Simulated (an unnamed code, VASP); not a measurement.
**One calculation of Hf2SiOF2, two programs**

File INCAR:

```
SYSTEM = Hf2SiOF2
PREC     = Accurate       ! precision mode
ENCUT    = 520            ! plane-wave cutoff, eV
EDIFF    = 1E-7           ! SCF threshold, eV
ISMEAR   = 0              ! smearing method
SIGMA    = 0.1            ! smearing width, eV
LREAL    = .False.        ! projectors in reciprocal space
LASPH    = .True.         ! aspherical terms in the spheres
NELM     = 60             ! most SCF steps
ALGO     = Normal         ! electronic algorithm
ISIF     = 2              ! what is computed and relaxed
LWAVE    = .False.        ! write WAVECAR
LCHARG   = .False.        ! write CHGCAR
GGA      = PE             ! functional
NBANDS   = 31             ! bands
```

File KPOINTS:

```
regular mesh
0
Gamma
  10 10 8
  0 0 0
```

The input POSCAR:

```
Hf2SiOF2
1.0
    4.3329465728      0.0000000000      0.0000000000
    0.0000000000      4.3329465728      0.0000000000
    0.0000000000      0.0000000000      4.5314077424
Hf Si O F
2 1 1 2
Direct
    0.0000000000      0.5000000000      0.5000000000
    0.5000000000      0.0000000000      0.5000000000
    0.0000000000      0.0000000000      0.0000000000
    0.0000000000      0.0000000000      0.5000000000
    0.5000000000      0.5000000000      0.7351700578
    0.5000000000      0.5000000000      0.2648299422
```

Input for the unnamed code:

```yaml
crystal:
  lattice:
    - [4.3329465728, 0.0, 0.0]
    - [0.0, 4.3329465728, 0.0]
    - [0.0, 0.0, 4.5314077424]
  atoms:
    - { symbol: Hf, position: [0.0, 0.5, 0.5] }
    - { symbol: Hf, position: [0.5, 0.0, 0.5] }
    - { symbol: Si, position: [0.0, 0.0, 0.0] }
    - { symbol: O, position: [0.0, 0.0, 0.5] }
    - { symbol: F, position: [0.5, 0.5, 0.7351700578] }
    - { symbol: F, position: [0.5, 0.5, 0.2648299422] }
basis:
  ecutwfc: 420
kpoints:
  mp_grid: { grid: [10, 10, 8] }
  band_path:
    path:
      - [[0.0, 0.0, 0.0], [0.0, 0.5, 0.0], [0.5, 0.5, 0.0], [0.0, 0.0, 0.0], [0.0, 0.0, 0.5], [0.0, 0.5, 0.5], [0.5, 0.5, 0.5], [0.0, 0.0, 0.5]]
      - [[0.0, 0.5, 0.0], [0.0, 0.5, 0.5]]
      - [[0.5, 0.5, 0.0], [0.5, 0.5, 0.5]]
    npoints: 14
hamiltonian:
  xc: pbe
scf:
  occupations: { method: gaussian, width: 0.1 }
  n_extra_bands: 15
output:
  forces: true
  stress: true
  eigenvalues: true
  populations: true
  dos: { projected: true, de: 0.02, nscf_kmesh: { grid: [12, 12, 10] } }
  bader: true
  write_density: true
  write_potential: true
  elf: true
  volumetric_format: npy
```

Alike in both runs: task single point; functional PBE; k mesh 10 × 10 × 8; occupations gaussian, width 0.1 eV; no spin polarisation.

|  | VASP | unnamed code |
| --- | --- | --- |
| version | VASP 6.6.1 | unnamed code |
| potentials or method | VASP PAW PBE potentials, release 64 (Hf_pv, Si, O, F) | scalar-relativistic, plane waves, PAW |
| plane-wave cutoff (eV) | 520 | 420 |
| valence electrons in the cell | 44 | 76 |

The unnamed code gave:

* gap on the k mesh at the Fermi level (eV): none
* pressure (GPa): 0.0
* traceless stress, the component that is largest in VASP (GPa): 0.02
* rms of the force components (eV/Å): 0.002

Problem. What did VASP give for the same quantities?

Solution. gap on the k mesh at the Fermi level (eV): none; pressure (GPa): -1.6; traceless stress, the component that is largest in VASP (GPa): 0.92; rms of the force components (eV/Å): 0.027.

Atom by atom the forces differ by 0.029 eV/Å (rms over components). A gap of «none» marks a metal or a gap that the smearing closes. The functional is the same, so the differences come from potentials, cutoffs and numerics. VASP's potentials hold 44 valence electrons a cell and the unnamed code's 76, so a difference there can come from the potentials and not from the codes.

Spin-orbit coupling is off throughout.

Cost of the runs:

|  | unnamed code | VASP |
| --- | --- | --- |
| wall time | 240 s | not given |
| run on | 1 thread | 1 core |
| processor | Intel Xeon at 2.5 GHz (Skylake/Cascade Lake) | Intel Xeon 6975P-C (Granite Rapids) |
| launch command | `dft run input.yaml --threads 1 --pin off --max-ram 2560MiB --backend cpu --events-out ev --progress --plain --runs-dir out` | `mpirun -np 1 vasp_std > vasp.out` |

Each run was timed once on a host shared with other jobs, which can slow it. A run may also have computed things that aren't shown. The unnamed code was a development build.
